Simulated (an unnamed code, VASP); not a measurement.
# Two plane-wave programs on Al2O3

```
Al O
1.0
     2.57094    1.48433    3.73814
    -2.57094    1.48433    3.73814
     0.00000   -2.96866    3.73814
Al O
4 6
Direct
  0.85588 0.85588 0.85588
  0.64412 0.64412 0.64412
  0.14412 0.14412 0.14412
  0.35588 0.35588 0.35588
  0.05586 0.44414 0.75000
  0.75000 0.05586 0.44414
  0.44414 0.75000 0.05586
  0.94414 0.55586 0.25000
  0.25000 0.94414 0.55586
  0.55586 0.25000 0.94414
```

Alike in both runs: task single point; functional PBEsol; k mesh 6 × 6 × 6; occupations gaussian, width 0.05 eV; no spin polarisation.

|  | VASP | unnamed code |
| --- | --- | --- |
| version | VASP 6.6.1 | unnamed code |
| potentials or method | VASP PAW PBE potentials, release 64 (Al, O) | scalar-relativistic, plane waves, PAW |
| plane-wave cutoff (eV) | 520 | 520 |
| valence electrons in the cell | 48 | 48 |

```csv
,VASP,unnamed code,unnamed code less VASP
gap on the k mesh at the Fermi level (eV),3.54,3.54,+0.003
least direct gap on the mesh (eV),3.54,3.54,+0.003
pressure (GPa),-0.9,-1.0,-0.11
"traceless stress, the component that is largest in VASP (GPa)",49.53,49.52,-0.013
rms of the force components (eV/Å),0.535,0.530,-0.0052
```

VASP's potentials were made for PBE, not for PBEsol, and the unnamed code warns of the same on its side. Atom by atom the forces differ by 0.009 eV/Å (rms over components).

Cost of the runs:

- unnamed code: 7.1 s of wall time on 2 threads of an Arm Neoverse N1, started by `dft run input.yaml --threads 2 --pin off --max-ram 4096MiB --backend cpu --events-out ev --progress --plain --runs-dir out`.

Each run was timed once on a shared host, so it is rough. A run may also have computed things that aren't shown. The unnamed code was a development build.
